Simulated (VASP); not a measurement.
Crystal: Ba.

```
Ba
1.0
     4.47000    0.00000    0.00000
    -2.23500    3.87113    0.00000
     0.00000    0.00000    7.29951
Ba
2
Direct
  0.33333 0.66667 0.25000
  0.66667 0.33333 0.75000
```

This isn't the form of Ba at room conditions, which is bcc.

| Item | Value |
| --- | --- |
| Program | VASP 6.6.1 |
| Task | relaxation of cell and atoms |
| Functional | LDA |
| Potentials or basis | VASP PAW LDA potentials, release 64 (Ba_sv) |
| Cutoff | 500 eV |
| k mesh | 6 × 6 × 3 |
| Occupations | fermi-dirac, width 0.1 eV |
| Spin | no spin polarisation |

At the start: pressure -1.2 GPa; volume 63.16 Å³/atom.

**Question.** How do energy, volume and symmetry change on relaxing?

**Answer.** Over 4 steps the energy falls by 36.1 meV/atom and the volume is 54.44 Å³/atom (-13.8 %); space group P6_3/mmc (No. 194, to 0.1 Å) before and after.

Step by step:
```csv
step,energy change (eV),largest force (eV/Å),pressure (GPa),volume (Å³)
1,0.0000,0.0000,-1.21,126.31
2,-0.0518,0.0000,-0.71,117.77
3,-0.0718,0.0000,-0.11,110.12
4,-0.0722,0.0000,0.00,108.88
```

Final structure:
```yaml
crystal:
  lattice:
    - [4.25274, 0.00000, 0.00000]
    - [-2.12637, 3.68298, 0.00000]
    - [0.00000, 0.00000, 6.95161]
  atoms:
    - { symbol: Ba, position: [0.33333, 0.66667, 0.25000] }
    - { symbol: Ba, position: [0.66667, 0.33333, 0.75000] }
```

Time and hardware: the LDA cell relaxation behind this (2 atoms in its input) took 63 s on one MPI rank of Intel Xeon 8481C. Command: `mpirun -np 1 vasp_std > vasp.out`. The host was shared with other jobs, which can slow a run.
